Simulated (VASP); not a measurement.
# InP in VASP: a series of runs, part 2 of 2

VASP 6.6.1. The steps go on from the part before.

## (3) Single point, PBE+D3(BJ) (layers slid over each other)

Input file INCAR:

```
PREC     = Accurate       # precision mode
ENCUT    = 400            # plane-wave cutoff, eV
EDIFF    = 1E-6           # SCF threshold, eV
ISMEAR   = 0              # smearing method
SIGMA    = 0.05           # smearing width, eV
LREAL    = False          # projectors in reciprocal space
LASPH    = True           # aspherical terms in the spheres
NELM     = 120            # most SCF steps
ALGO     = Normal         # electronic algorithm
ISIF     = 2              # what is computed and relaxed
LWAVE    = False          # write WAVECAR
LCHARG   = False          # write CHGCAR
LDIPOL   = True         
IDIPOL   = 3            
DIPOL    = 0.5 0.5 0.371
GGA      = PE             # functional
IVDW     = 12             # dispersion correction
NBANDS   = 26             # bands
GGA_COMPAT= False        
NELMDL   = -8
```

Input file KPOINTS:

```
regular mesh
0
Gamma
  9 9 1
```

Input file POSCAR:

```
InP
1.0
    4.2027845881      0.0000000000      0.0000000000
   -2.1013922941      3.6397182199      0.0000000000
    0.0000000000      0.0000000000     18.5084778349
In P
2 2
Direct
    0.3333333333      0.6666666667      0.2703754983
    0.3333333333      0.6666666667      0.4991484398
    0.6666666667      0.3333333333      0.2431318253
    0.6666666667      0.3333333333      0.4719047669
```

Potentials or basis: VASP PAW PBE potentials, release 64 (In_d, P).

Started as:

```
$ cat potpaw_PBE.64/In_d/POTCAR potpaw_PBE.64/P/POTCAR > POTCAR
$ mpirun -np 1 vasp_std > vasp.out
```

OUTCAR:

```text
PREC = Accurate
   ENCUT = 400
   EDIFF = 1E-6
   ISMEAR = 0
   LREAL = False
   LASPH = True
   NELM = 120
   ISIF = 2
   GGA = PE
   IVDW = 12
   NELMDL = -8
 IVDW          = 12

 ion  position               nearest neighbor table
   1  0.333  0.667  0.270-   3 2.48   3 2.48   3 2.48
   2  0.333  0.667  0.499-   4 2.48   4 2.48   4 2.48
   3  0.667  0.333  0.243-   1 2.48   1 2.48   1 2.48
   4  0.667  0.333  0.472-   2 2.48   2 2.48   2 2.48

  LATTYP: Found a hexagonal cell.
 ALAT       =     4.2027845881
 C/A-ratio  =     4.4038606897

  Lattice vectors:

 A1 = (   4.2027845881,   0.0000000000,   0.0000000000)
 A2 = (  -2.1013922941,   3.6397182199,   0.0000000000)
 A3 = (   0.0000000000,   0.0000000000,  18.5084778349)

Analysis of symmetry for initial positions (statically):
=====================================================================
 Subroutine PRICEL returns:
 Original cell was already a primitive cell.

 Routine SETGRP: Setting up the symmetry group for a
 hexagonal supercell.

 Subroutine GETGRP returns: Found  6 space group operations
 (whereof  6 operations were pure point group operations)
 out of a pool of 24 trial point group operations.

The static configuration has the point symmetry C_3v.

Analysis of symmetry for dynamics (positions and initial velocities):
=====================================================================
 Subroutine PRICEL returns:
 Original cell was already a primitive cell.

 Routine SETGRP: Setting up the symmetry group for a
 hexagonal supercell.

 Subroutine GETGRP returns: Found  6 space group operations
 (whereof  6 operations were pure point group operations)
 out of a pool of 24 trial point group operations.

The dynamic configuration has the point symmetry C_3v.

 Subroutine INISYM returns: Found  6 space group operations
 (whereof  6 operations are pure point group operations),
 and found     1 'primitive' translations

----------------------------------------------------------------------------------------

                                     Primitive cell

  volume of cell :     283.1233
[... 107 lines left out ...]
   AEXX    =    0.0000 exact exchange contribution
   IVDW    =    12    specifies the selected vdW correction
   LEPSILON=     F    determine dielectric tensor
   LRPA    =     F    only Hartree local field effects (RPA)
 non-spin polarized calculation
 Gauss-broadening in eV      SIGMA  =   0.05
  energy-cutoff  :      400.00
  volume of cell :      283.12
 maximum number of plane-waves:      5175
 NGX is ok and might be reduce to    28
   NGX = 13   NGY = 13   NGZ = 61

 number of electron      35.9999995 magnetization

 dipolmoment           0.000000      0.000000     -0.157462 electrons x Angstroem

 Free energy of the ion-electron system (eV)
  ---------------------------------------------------
  ext. energy  EPLUGINS =         0.00000000
  ---------------------------------------------------
  free energy    TOTEN  =       -15.01710742 eV

  energy without entropy =      -15.01696416  energy(sigma->0) =      -15.01703579

 E-fermi :  -0.9914     XC(G=0):  -4.1790

 val. band max:       -1.0658575070   @ k =   0.3333   0.3333   0.0000
 cond. band min:      -0.9273440761   @ k =   0.0000   0.0000   0.0000
 fundamental gap:      0.1385134309
 Fermi energy:        -0.9913577935

 k-point     1 :       0.0000    0.0000    0.0000
  band No.  band energies     occupation
      1     -16.1772      2.00000
      2     -16.0369      2.00000
      3     -16.0369      2.00000
      4     -15.9378      2.00000
      5     -15.9378      2.00000
      6     -15.3053      2.00000
[... 337 lines left out ...]
     25       4.6828      0.00000
     26       5.7720      0.00000

------------------------ aborting loop because EDIFF is reached ----------------------------------------

 vacuum level on the upper side and lower side of the slab       (xc-potential included)        -0.911         0.892

 Edisp (eV)   -0.71614

 E8    (eV) :    -0.3280

  FORCE on cell =-STRESS in cart. coord.  units (eV):
  Direction    XX          YY          ZZ          XY          YZ          ZX
  --------------------------------------------------------------------------------------
  -------------------------------------------------------------------------------------
  Total      -0.28034    -0.28034     0.29720     0.00000     0.00000     0.00000
  in kB      -1.58640    -1.58640     1.68183     0.00000     0.00000     0.00000
  external pressure =       -0.50 kB  Pullay stress =        0.00 kB

 VOLUME and BASIS-vectors are now :
 -----------------------------------------------------------------------------
  energy-cutoff  :      400.00
  volume of cell :      283.12
      direct lattice vectors                 reciprocal lattice vectors
     4.202784588  0.000000000  0.000000000     0.237937486  0.137373272  0.000000000
    -2.101392294  3.639718220  0.000000000     0.000000000  0.274746543  0.000000000
     0.000000000  0.000000000 18.508477835     0.000000000  0.000000000  0.054029295

 POSITION                                       TOTAL-FORCE (eV/Angst)
 -----------------------------------------------------------------------------------
     -0.00000      2.42648      5.00424        -0.000000      0.000000      0.001284
     -0.00000      2.42648      9.23848         0.000000     -0.000000      0.083642
      2.10139      1.21324      4.50000        -0.000000      0.000000     -0.069394
      2.10139      1.21324      8.73424        -0.000000     -0.000000     -0.015531
 -----------------------------------------------------------------------------------
    total drift:                                0.000003     -0.000002     -0.000569

  FREE ENERGIE OF THE ION-ELECTRON SYSTEM (eV)
  ---------------------------------------------------
  free  energy   TOTEN  =       -15.7332468527 eV

  energy  without entropy=      -15.7331035923  energy(sigma->0) =      -15.73317522

 vacuum level on the upper side and lower side of the slab         2.619         4.482
```

OSZICAR:

```text
N       E                     dE             d eps       ncg     rms          rms(c)
DAV:   1     0.253693793231E+03    0.25369E+03   -0.13491E+04   656   0.975E+02
DAV:   2     0.999449959249E+01   -0.24370E+03   -0.23789E+03   684   0.273E+02
DAV:   3    -0.153236001543E+02   -0.25318E+02   -0.25160E+02   790   0.116E+02
[... 18 lines left out ...]
DAV:  22    -0.150170768150E+02   -0.50696E-04   -0.19808E-06   610   0.436E-03    0.584E-03
DAV:  23    -0.150170997923E+02   -0.22977E-04   -0.96655E-07   584   0.358E-03    0.230E-03
DAV:  24    -0.150171055250E+02   -0.57327E-05   -0.27319E-07   546   0.249E-03    0.238E-03
DAV:  25    -0.150171070002E+02   -0.14752E-05   -0.89866E-08   500   0.181E-03    0.108E-03
DAV:  26    -0.150171074227E+02   -0.42247E-06   -0.39381E-08   562   0.850E-04
   1 F= -.15733247E+02 E0= -.15733175E+02  d E =-.143260E-03
```

Wall time 98 s (1 thread of Intel Xeon 8481C, shared host); peak memory 0.33 GiB.

What came out:

```yaml
Free_energy: -15.7332 eV
Largest_force: 0.084 eV/Å
Band_gap_on_the_k_mesh: 0.14 eV (least direct gap 0.44 eV)
Dispersion_energy_per_atom: -0.179 eV
```

Forces in eV/Å, atoms in the order of the input:
```
In   0.000  0.000  0.001
In   0.000  0.000  0.084
P    0.000  0.000 -0.069
P    0.000  0.000 -0.016
```

Caveat: the cell differs from its parent crystal (layers slid over each other); semilocal functionals underestimate gaps, and a narrow one can read as zero; spin-orbit coupling is left out, which moves the levels of the heavy elements.
